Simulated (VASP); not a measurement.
Set up this calculation in VASP 6.6.1, as the native input.

```
Task                   : single point
Functional             : PBE
Potentials or basis    : VASP PAW PBE potentials, release 64 (Pb_d, F)
Cutoff                 : 600 eV
k mesh                 : 6 × 6 × 4
Occupations            : methfessel-paxton, width 0.02 eV
Spin                   : no spin polarisation
Dipole correction      : no
Further INCAR settings : ALGO = Normal; EDIFF = 1e-06; NBANDS = 21
```

The structure of PbF2 lies in POSCAR:

```
PbF2
1.0
    4.0014386250      0.0000000000      0.0000000000
   -2.0007193125      3.4653475010      0.0000000000
    0.0000000000      0.0000000000      5.1234890932
Pb F
1 2
Direct
    0.0000000000      0.0000000000      0.0000000000
    0.3333333333      0.6666666667      0.1965185730
    0.6666666667      0.3333333333      0.8034814270
```

These files were run (other wordings do the same):

INCAR

```
PREC = Accurate
ENCUT = 600
EDIFF = 1E-6
ISMEAR = 1
SIGMA = 0.02
LREAL = False
LASPH = True
NELM = 120
ALGO = Normal
ISIF = 2
LWAVE = False
LCHARG = False
GGA = PE
NBANDS = 21
GGA_COMPAT = False
```

KPOINTS

```
regular mesh
0
Gamma
  6 6 4
```

Potentials or basis: VASP PAW PBE potentials, release 64 (Pb_d, F).

Command:

```sh
$ cat potpaw_PBE.64/Pb_d/POTCAR potpaw_PBE.64/F/POTCAR > POTCAR
$ mpirun -np 1 vasp_std > vasp.out
```

It gave:

```yaml
Pressure: -0.9 GPa
Largest_force: 0.065 eV/Å
Band_gap_on_the_k_mesh: 3.08 eV (least direct gap 4.18 eV)
```

Caveat: spin-orbit coupling is left out, which moves the levels of the heavy elements.

Wall time 46 s on 1 thread of Intel(R) Xeon(R) Processor (Emerald Rapids), on a shared host, peak memory 0.21 GiB.
